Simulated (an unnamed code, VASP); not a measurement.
## GeCl2 in VASP and in the unnamed code

```xyz
3
Lattice="0.0000 3.1716 3.1716 3.1716 0.0000 3.1716 3.1716 3.1716 0.0000" Properties=species:S:1:pos:R:3 pbc="T T T"
Ge    0.0000    0.0000    0.0000
Cl    1.5858    1.5858    1.5858
Cl    4.7573    4.7573    4.7573
```

Alike in both runs: task single point; functional PBE; k mesh 6 × 6 × 6; occupations gaussian, width 0.02 eV; no spin polarisation.

```csv
,VASP,unnamed code
version,VASP 6.6.1,unnamed code
potentials or method,"VASP PAW PBE potentials, release 64 (Ge_d, Cl)","scalar-relativistic, plane waves, PAW"
plane-wave cutoff (eV),520,420
valence electrons in the cell,28,28
```

```csv
,VASP,unnamed code,unnamed code less VASP
gap on the k mesh at the Fermi level (eV),2.35,2.34,-0.007
least direct gap on the mesh (eV),3.48,3.47,-0.003
pressure (GPa),7.3,7.4,+0.13
```

The functional is the same, so the differences come from potentials, cutoffs and numerics.

How long it took:

|  | VASP | unnamed code |
| --- | --- | --- |
| wall time | not given | 0.57 s |
| run on | 1 core | 1 thread |
| processor | Intel Xeon Platinum 8488C (Sapphire Rapids) | AMD EPYC 9R45 (Zen 5) |
| launch command | `mpirun -np 1 vasp_std > vasp.out` | `dft run input.yaml --threads 1 --pin off --max-ram 2048MiB --backend cpu --events-out ev --progress --plain --runs-dir out` |

Each run was timed once on a shared host, so it is rough. A time includes anything else that the run computed. The unnamed code was a development build.
